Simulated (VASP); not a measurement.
A run of VASP 6.6.1:

Contents of INCAR:

```
ALGO = Normal
EDIFF = 1E-6
ENCUT = 520
GGA = CA
ISIF = 2
ISMEAR = -1
LASPH = T
LCHARG = F
LREAL = F
LWAVE = F
NBANDS = 12
NELM = 80
PREC = Accurate
SIGMA = 0.1
```

File KPOINTS:

```
k-points
0
Gamma
  13 13 4
```

File POSCAR:

```
Mg
1.0
    3.0913843834      0.0000000000      0.0000000000
   -1.5456921917      2.6772174089      0.0000000000
    0.0000000000      0.0000000000     10.0539142067
Mg
4
Direct
    0.0000000000      1.0000000000      0.0000000000
    1.0000000000      1.0000000000      0.5000000000
    0.3333333333      0.6666666667      0.2500000000
    0.6666666667      0.3333333333      0.7500000000
```

Potentials or basis: VASP PAW LDA potentials, release 64 (Mg).

Command:

```sh
$ cat potpaw_LDA.64/Mg/POTCAR > POTCAR
$ mpirun -np 1 vasp_std > vasp.out
```

Hardware: 1 thread of Intel Xeon 8481C (shared host).

Task: How long does it take, and how much memory?

Result: It took 21 s on 1 thread of Intel Xeon 8481C, with other jobs on the host, peak memory 0.2 GiB. Counts: scf iterations 10, k points 63.
